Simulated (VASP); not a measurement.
# Ta4O (P-6m2) in VASP: relaxation of cell and atoms with PBE

Aim: the relaxation of cell and atoms of Ta4O with PBE.

Everything below comes from runs of VASP 6.6.1. Logs are shortened: lines on timing, memory, paths and dates and some standing lists are left out, and cuts for length are marked.

### 1 The cell of the first run

Symmetry: P-6m2, No. 187, hexagonal system. The conventional cell has a = 5.469 Å, b = 5.469 Å, c = 4.461 Å, α = 90.00°, β = 90.00°, γ = 120.00°. Ta (site symmetry mm2) has 6 Ta at 2.65 to 2.82 Å and 2 O at 2.76 Å within 3.5 Å. Ta (site symmetry -6m2) has 6 Ta at 2.71 Å and 3 O at 3.16 Å within 3.6 Å. Within 3.6 Å of O (site symmetry -6m2) lie 9 Ta at 2.76 to 3.16 Å.

The cell was generated, and may not be a known phase.

### 2 Relaxation of cell and atoms, PBE

INCAR reads:

```
  ALGO = Normal
  EDIFF = 1E-7
  EDIFFG = -0.01
  ENCUT = 600
  GGA = PE
  IBRION = 2
  ISIF = 3
  ISMEAR = 0
  LASPH = True
  LCHARG = False
  LREAL = False
  LWAVE = False
  NELM = 100
  NSW = 100
  PREC = Accurate
  SIGMA = 0.1
```

KPOINTS reads:

```
k-points
0
Gamma
  12 12 8
```

POSCAR reads:

```
Ta4O
1.0
    5.4691466660      0.0000000000      0.0000000000
   -2.7345733330      4.7364199498      0.0000000000
    0.0000000000      0.0000000000      4.4610256212
Ta O
4 1
Direct
    0.1616556320      0.8383443680      0.5000000000
    0.1616556320      0.3233112640      0.5000000000
    0.6766887360      0.8383443680      0.5000000000
    0.0000000000      0.0000000000      0.0000000000
    0.3333333333      0.6666666667      0.0000000000
```

Potentials or basis: VASP PAW PBE potentials, release 64 (Ta_pv, O).

On the command line:

```bash
$ cat potpaw_PBE.64/Ta_pv/POTCAR potpaw_PBE.64/O/POTCAR > POTCAR
$ mpirun -np 1 vasp_std > vasp.out
```

OUTCAR:

```text
EDIFF = 1E-7
   EDIFFG = -0.01
   ENCUT = 600
   GGA = PE
   IBRION = 2
   ISIF = 3
   ISMEAR = 0
   LASPH = True
   LREAL = False
   NELM = 100
   NSW = 100
   PREC = Accurate

 ion  position               nearest neighbor table
   1  0.162  0.838  0.500-   3 2.65   2 2.65   4 2.71   4 2.71   5 2.76   5 2.76   3 2.82   2 2.82

   2  0.162  0.323  0.500-   1 2.65   3 2.65   4 2.71   4 2.71   5 2.76   5 2.76   3 2.82   1 2.82

   3  0.677  0.838  0.500-   1 2.65   2 2.65   4 2.71   4 2.71   5 2.76   5 2.76   1 2.82   2 2.82

   4  0.000  0.000  0.000-   1 2.71   3 2.71   1 2.71   3 2.71   2 2.71   2 2.71
   5  0.333  0.667  0.000-   1 2.76   1 2.76   3 2.76   3 2.76   2 2.76   2 2.76

  LATTYP: Found a hexagonal cell.
 ALAT       =     5.4691466660
 C/A-ratio  =     0.8156712361

  Lattice vectors:

 A1 = (   5.4691466660,   0.0000000000,   0.0000000000)
 A2 = (  -2.7345733330,   4.7364199498,   0.0000000000)
 A3 = (   0.0000000000,   0.0000000000,   4.4610256212)

Analysis of symmetry for initial positions (statically):
=====================================================================
 Subroutine PRICEL returns:
 Original cell was already a primitive cell.

 Routine SETGRP: Setting up the symmetry group for a
 hexagonal supercell.

 Subroutine GETGRP returns: Found 12 space group operations
 (whereof 12 operations were pure point group operations)
 out of a pool of 24 trial point group operations.

The static configuration has the point symmetry D_3h.

Analysis of symmetry for dynamics (positions and initial velocities):
=====================================================================
 Subroutine PRICEL returns:
 Original cell was already a primitive cell.

 Routine SETGRP: Setting up the symmetry group for a
 hexagonal supercell.

 Subroutine GETGRP returns: Found 12 space group operations
 (whereof 12 operations were pure point group operations)
 out of a pool of 24 trial point group operations.

The dynamic configuration has the point symmetry D_3h.

 Subroutine INISYM returns: Found 12 space group operations
 (whereof 12 operations are pure point group operations),
 and found     1 'primitive' translations

----------------------------------------------------------------------------------------

                                     Primitive cell

  volume of cell :     115.5592

  direct lattice vectors                    reciprocal lattice vectors
     5.469146666  0.000000000  0.000000000     0.182843881  0.105564964  0.000000000
    -2.734573333  4.736419950  0.000000000     0.000000000  0.211129927  0.000000000
     0.000000000  0.000000000  4.461025621     0.000000000  0.000000000  0.224163698

  length of vectors
     5.469146666  5.469146666  4.461025621     0.211129927  0.211129927  0.224163698

  position of ions in fractional coordinates (direct lattice)
     0.161655632  0.838344368  0.500000000
     0.161655632  0.323311264  0.500000000
     0.676688736  0.838344368  0.500000000
     0.000000000  0.000000000  0.000000000
     0.333333333  0.666666667  0.000000000

  ion indices of the primitive-cell ions
   primitive index   ion index
                 1           1
                 2           2
                 3           3
                 4           4
                 5           5

----------------------------------------------------------------------------------------

 KPOINTS: k-points

Automatic generation of k-mesh.
 Grid dimensions read from file:
 generate k-points for:   12   12    8

 Generating k-lattice:

  Cartesian coordinates                     Fractional coordinates (reciprocal lattice)
     0.015236990  0.008797080  0.000000000     0.083333333 -0.000000000  0.000000000
     0.000000000  0.017594161  0.000000000     0.000000000  0.083333333  0.000000000
     0.000000000  0.000000000  0.028020462     0.000000000  0.000000000  0.125000000

  Length of vectors
     0.017594161  0.017594161  0.028020462

  Shift w.r.t. Gamma in fractional coordinates (k-lattice)
     0.000000000  0.000000000  0.000000000

 Subroutine IBZKPT returns following result:
 ===========================================

 Found     95 irreducible k-points:

 Following reciprocal coordinates:
            Coordinates               Weight
  0.000000  0.000000  0.000000      1.000000
  0.083333  0.000000  0.000000      6.000000
  0.166667  0.000000  0.000000      6.000000
  0.250000  0.000000  0.000000      6.000000
  0.333333  0.000000  0.000000      6.000000
  0.416667 -0.000000  0.000000      6.000000
[... 16 lines left out ...]
  0.250000  0.000000  0.125000     12.000000
  0.333333  0.000000  0.125000     12.000000
 [... further k-points ...]
   k-points           NKPTS =     95   k-points in BZ     NKDIM =     95   number of bands    NBANDS=     30
   number of dos      NEDOS =    301   number of ions     NIONS =      5
   total plane-waves  NPLWV =  82944
   dimension x,y,z NGX =    48 NGY =   48 NGZ =   36
   dimension x,y,z NGXF=    96 NGYF=   96 NGZF=   72
   ions per type =               4   1
   NGX,Y,Z   is equivalent  to a cutoff of  14.59, 14.59, 13.42 a.u.
   NGXF,Y,Z  is equivalent  to a cutoff of  29.18, 29.18, 26.83 a.u.
 SYSTEM =  unknown system
   PREC   = accura    normal or accurate (medium, high low for compatibility)
   ISTART =      0    job   : 0-new  1-cont  2-samecut
   ICHARG =      2    charge: 1-file 2-atom 10-const
   ISPIN  =      1    spin polarized calculation?
   LNONCOLLINEAR =      F non collinear calculations
   LSORBIT =      F    spin-orbit coupling
   LASPH  =      T    aspherical Exc in radial PAW
   ENCUT  =  600.0 eV  44.10 Ry    6.64 a.u.  10.92 10.92  8.91*2*pi/ulx,y,z
   NELM   =    100;   NELMIN=  2; NELMDL= -5     # of ELM steps
   EDIFF  = 0.1E-06   stopping-criterion for ELM
   LREAL  =      F    real-space projection
   EDIFFG = -.1E-01   stopping-criterion for IOM
   NSW    =    100    number of steps for IOM
   IBRION =      2    ionic relax: 0-MD 1-quasi-New 2-CG
   NFREE  =      1    steps in history (QN), initial steepest desc. (CG)
   ISIF   =      3    stress and relaxation
   ISYM   =      2    0-nonsym 1-usesym 2-fastsym
   POTIM  = 0.5000    time-step for ionic-motion
   TEBEG  =    0.0;   TEEND  =   0.0 temperature during run
   PSTRESS=    0.0 pullay stress
   NELECT =      50.0000    total number of electrons
   NUPDOWN=      -1.0000    fix difference up-down
   EMIN   =  10.00;   EMAX   =-10.00  energy-range for DOS
   EFERMI =   0.00;   METHOD = LEGACY
   ISMEAR =     0;   SIGMA  =   0.10  broadening in eV -4-tet -1-fermi 0-gaus
   EFERMI_NEDOS =   21; number of points for ismear=-14 and -15
   IALGO  =     38    algorithm
   IMIX   =      4    mixing-type and parameters
     AMIX     =   0.40;   BMIX     =  1.00
     AMIX_MAG =   1.60;   BMIX_MAG =  1.00
  volume/ion in A,a.u.               =      23.11       155.97
  Fermi-wavevector in a.u.,A,eV,Ry     =   1.238217  2.339890 20.860190  1.533181
  Thomas-Fermi vector in A             =   2.372751
   LORBIT       =      0    0 simple, 1 ext, 2 COOP (PROOUT), +10 PAW based schemes
   GGA     = PE    functional components
   LHFCALC =     F    Hartree Fock is set to
   AEXX    =    0.0000 exact exchange contribution
   IVDW    =     0    specifies the selected vdW correction
   LEPSILON=     F    determine dielectric tensor
   LRPA    =     F    only Hartree local field effects (RPA)
 conjugate gradient relaxation of ions
 non-spin polarized calculation
 Gauss-broadening in eV      SIGMA  =   0.10
  energy-cutoff  :      600.00
  volume of cell :      115.56
 maximum number of plane-waves:      3882
 NGX is ok and might be reduce to    48

--------------------------------------- Ionic step        1  -------------------------------------------

 number of electron      49.9999997 magnetization

 Free energy of the ion-electron system (eV)
  ---------------------------------------------------
  ext. energy  EPLUGINS =         0.00000000
  ---------------------------------------------------
  free energy    TOTEN  =       -45.51907409 eV

  energy without entropy =      -45.48947398  energy(sigma->0) =      -45.50427404

------------------------ aborting loop because EDIFF is reached ----------------------------------------

  FORCE on cell =-STRESS in cart. coord.  units (eV):
  Direction    XX          YY          ZZ          XY          YZ          ZX
  --------------------------------------------------------------------------------------
  -------------------------------------------------------------------------------------
  Total        0.0006328      0.0006328     -0.0621587      0.0000000     -0.0000000      0.0000000
  in kB        0.0087729      0.0087729     -0.8618027      0.0000000     -0.0000000      0.0000000
  external PRESSURE =      -0.2814190 kB  Pullay stress =       0.0000000 kB

 VOLUME and BASIS-vectors are now :
 -----------------------------------------------------------------------------
  energy-cutoff  :      600.00
  volume of cell :      115.56
      direct lattice vectors                 reciprocal lattice vectors
     5.469146666  0.000000000  0.000000000     0.182843881  0.105564964  0.000000000
    -2.734573333  4.736419950  0.000000000     0.000000000  0.211129927  0.000000000
     0.000000000  0.000000000  4.461025621     0.000000000  0.000000000  0.224163698
[... 40 lines left out ...]
 POSITION                                       TOTAL-FORCE (eV/Angst)
 -----------------------------------------------------------------------------------
     -1.41008      3.97175      2.22918         0.023235     -0.013414     -0.000000
      0.00000      1.52941      2.22918        -0.000000      0.026829      0.000000
      1.41008      3.97175      2.22918        -0.023235     -0.013414     -0.000000
      0.00000     -0.00000      4.45835         0.000000     -0.000000      0.000000
     -0.00000      3.15763      4.45835         0.000000     -0.000000      0.000000
 -----------------------------------------------------------------------------------
    total drift:                                0.000000     -0.000000      0.000000

  FREE ENERGIE OF THE ION-ELECTRON SYSTEM (eV)
  ---------------------------------------------------
  free  energy   TOTEN  =       -45.5191127917 eV

  energy  without entropy=      -45.4894255359  energy(sigma->0) =      -45.50426916

--------------------------------------- Ionic step        3  -------------------------------------------

 number of electron      49.9999997 magnetization

 Free energy of the ion-electron system (eV)
  ---------------------------------------------------
  ext. energy  EPLUGINS =         0.00000000
  ---------------------------------------------------
  free energy    TOTEN  =       -45.51915463 eV

  energy without entropy =      -45.48950299  energy(sigma->0) =      -45.50432881

 E-fermi :   2.6845     XC(G=0): -10.1813

 val. band max:        2.6840426781   @ k =   0.1667   0.0833   0.2500
 cond. band min:       2.6939477501   @ k =   0.0833   0.0000   0.2500
 fundamental gap:      0.0099050720
 Fermi energy:         2.6844753864

 k-point     1 :       0.0000    0.0000    0.0000
  band No.  band energies     occupation
      1     -32.5293      2.00000
      2     -32.3555      2.00000
      3     -32.0506      2.00000
      4     -32.0506      2.00000
      5     -31.6331      2.00000
      6     -31.6331      2.00000
[... 781 lines left out ...]
     29       3.7838      0.00000
     30       4.3269      0.00000

 [... further k-points ...]

------------------------ aborting loop because EDIFF is reached ----------------------------------------

  FORCE on cell =-STRESS in cart. coord.  units (eV):
  Direction    XX          YY          ZZ          XY          YZ          ZX
  --------------------------------------------------------------------------------------
  -------------------------------------------------------------------------------------
  Total        0.0468986      0.0468986      0.0206181      0.0000000     -0.0000000      0.0000000
  in kB        0.6504530      0.6504530      0.2859593      0.0000000     -0.0000000      0.0000000
  external PRESSURE =       0.5289551 kB  Pullay stress =       0.0000000 kB

 VOLUME and BASIS-vectors are now :
 -----------------------------------------------------------------------------
  energy-cutoff  :      600.00
  volume of cell :      115.52
      direct lattice vectors                 reciprocal lattice vectors
     5.469166241  0.000000000  0.000000000     0.182843226  0.105564586  0.000000000
    -2.734583121  4.736436902  0.000000000    -0.000000000  0.211129172  0.000000000
     0.000000000 -0.000000000  4.459457113     0.000000000 -0.000000000  0.224242542

 POSITION                                       TOTAL-FORCE (eV/Angst)
 -----------------------------------------------------------------------------------
     -1.40939      3.97133      2.22973        -0.000903      0.000521      0.000000
      0.00000      1.53021      2.22973         0.000000     -0.001043     -0.000000
      1.40939      3.97133      2.22973         0.000903      0.000521      0.000000
      0.00000      0.00000      0.00000         0.000000      0.000000     -0.000000
     -0.00000      3.15762      0.00000         0.000000      0.000000     -0.000000
 -----------------------------------------------------------------------------------
    total drift:                                0.000000     -0.000000     -0.000000

  FREE ENERGIE OF THE ION-ELECTRON SYSTEM (eV)
  ---------------------------------------------------
  free  energy   TOTEN  =       -45.5191546295 eV

  energy  without entropy=      -45.4895029897  energy(sigma->0) =      -45.50432881

 reached required accuracy - stopping structural energy minimisation
```

Wall time 8.7 min (1 thread of Intel Xeon 6975P-C (Granite Rapids), shared host); peak memory 0.51 GiB.

What came out:

| Item | Value |
| --- | --- |
| Free energy | -45.5192 eV |
| Relaxed volume | 23.10 Å³/atom |
| Relaxed cell | a = 5.469 Å, b = 5.469 Å, c = 4.459 Å, α = 90.00°, β = 90.00°, γ = 120.00° |
| Space group after relaxing (to 0.1 Å) | P-6m2 (No. 187) |
| Energy gained by relaxing | 0.0 meV/atom |
| Ionic steps | 3 |
| Pressure after relaxing | 0.1 GPa |
| Band gap on the k mesh | zero (bands 25 and 26 overlap by 1.57 eV) |

Final structure:
```
Ta O
1.0
     5.46917    0.00000    0.00000
    -2.73458    4.73644    0.00000
     0.00000    0.00000    4.45946
Ta O
4 1
Direct
  0.16154 0.83846 0.50000
  0.16154 0.32307 0.50000
  0.67693 0.83846 0.50000
  0.00000 0.00000 0.00000
  0.33333 0.66667 0.00000
```

Caveat: spin-orbit coupling is left out, which moves the levels of the heavy elements.
